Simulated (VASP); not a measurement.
A run of VASP 6.6.1:

File INCAR:

```
SYSTEM = LiBe3H6
PREC     = Accurate       ! precision mode
ENCUT    = 600            ! plane-wave cutoff, eV
EDIFF    = 1E-6           ! SCF threshold, eV
ISMEAR   = 0              ! smearing method
SIGMA    = 0.1            ! smearing width, eV
LREAL    = Auto         
LASPH    = .True.         ! aspherical terms in the spheres
NELM     = 100            ! most SCF steps
ALGO     = Normal         ! electronic algorithm
ISIF     = 3              ! what is computed and relaxed
LWAVE    = .False.        ! write WAVECAR
LCHARG   = .False.        ! write CHGCAR
GGA      = PE             ! functional
IBRION   = 2              ! ionic algorithm
NSW      = 100            ! ionic steps
EDIFFG   = -0.01          ! ionic threshold
```

The input KPOINTS:

```
regular mesh
0
Gamma
  8 8 8
  0 0 0
```

The input POSCAR:

```
LiBe3H6
1.0
    5.0676374706      0.0000000000      0.0000000000
    0.0000000000      5.0676374706      0.0000000000
    0.0000000000      0.0000000000      5.4857464521
Li Be H
2 6 12
Direct
    0.0000000000      0.5000000000      0.5000000000
    0.5000000000      0.0000000000      0.0000000000
    0.0000000000      0.0000000000      0.2500000000
    0.0000000000      0.0000000000      0.7500000000
    0.6436887049      0.2232626150      0.5000000000
    0.3563112951      0.7767373850      0.5000000000
    0.7767373850      0.6436887049      0.0000000000
    0.2232626150      0.3563112951      0.0000000000
    0.7814334989      0.2234151096      0.2686408748
    0.2185665011      0.7765848904      0.2686408748
    0.7765848904      0.7814334989      0.2313591252
    0.2234151096      0.2185665011      0.2313591252
    0.7814334989      0.2234151096      0.7313591252
    0.2185665011      0.7765848904      0.7313591252
    0.7765848904      0.7814334989      0.7686408748
    0.2234151096      0.2185665011      0.7686408748
    0.5000000000      0.0000000000      0.5000000000
    0.5000000000      0.5000000000      0.5000000000
    0.5000000000      0.5000000000      0.0000000000
    0.0000000000      0.5000000000      0.0000000000
```

Potentials or basis: VASP PAW PBE potentials, release 64 (Li_sv, Be, H).

Launch:

```bash
$ cat potpaw_PBE.64/Li_sv/POTCAR potpaw_PBE.64/Be/POTCAR potpaw_PBE.64/H/POTCAR > POTCAR
$ mpirun -np 1 vasp_std > vasp.out
```

Hardware: 1 thread of Intel(R) Xeon(R) 6975P-C (Granite Rapids), with other jobs on the host.

Q: Estimate the wall time of this run.

A: Wall time 14 min on 1 thread of Intel(R) Xeon(R) 6975P-C (Granite Rapids), with other jobs on the host, peak memory 0.44 GiB. Counts: scf iterations 29, k points 90, ion steps 5.
